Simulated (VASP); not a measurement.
Set up this calculation in VASP 6.6.1, as the native input.

```yaml
Task: single point
Functional: PBEsol
Potentials_or_basis: VASP PAW PBE potentials, release 64 (Si, Mo_sv)
Cutoff: 520 eV
k_mesh: 12 × 12 × 16
Occupations: fermi-dirac, width 0.03 eV
Spin: no spin polarisation
Dipole_correction: no
Further_INCAR_settings: ALGO = Normal; EDIFF = 1e-07; NBANDS = 18
```

The structure of Si2Mo lies in POSCAR:

```
Si2Mo
1.0
   -1.6553050000      1.5766950000      3.9305000000
    1.5766950000     -1.6553050000      3.9305000000
    1.6233050000      1.6233050000     -3.9625000000
Si Mo
2 1
Direct
    0.3330000000      0.3330000000      0.0000000000
    0.6670000000      0.6670000000      0.0000000000
    0.0000000000      0.0000000000      0.0000000000
```

This cell differs from its parent crystal: equal xy, yz and zx shear strains of -2 %.

These files were run (other wordings do the same):

INCAR

```
SYSTEM = Si2Mo
PREC = Accurate
ENCUT = 520
EDIFF = 1E-7
ISMEAR = -1
SIGMA = 0.03
LREAL = .FALSE.
LASPH = .TRUE.
NELM = 100
ALGO = Normal
ISIF = 2
LWAVE = .FALSE.
LCHARG = .FALSE.
GGA = PS
NBANDS = 18
```

KPOINTS

```
Automatic mesh
0
G
  12 12 16
  0 0 0
```

Potentials or basis: VASP PAW PBE potentials, release 64 (Si, Mo_sv).

Command:

```bash
$ cat potpaw_PBE.64/Si/POTCAR potpaw_PBE.64/Mo_sv/POTCAR > POTCAR
$ mpirun -np 1 vasp_std > vasp.out
```

Results of the run:

```json
{
  "Pressure": "-2.1 GPa",
  "Largest force": "0.323 eV/Å",
  "Band gap on the k mesh": "zero (bands 11 and 12 overlap by 0.96 eV)"
}
```

Caveat: the cell differs from its parent crystal (equal xy, yz and zx shear strains of -2 %); the PAW data sets were made with another functional, which shifts forces and pressure a little.

It took 9.5 min on 1 thread of Intel(R) Xeon(R) Platinum 8488C (Sapphire Rapids), on a shared host, peak memory 0.53 GiB.
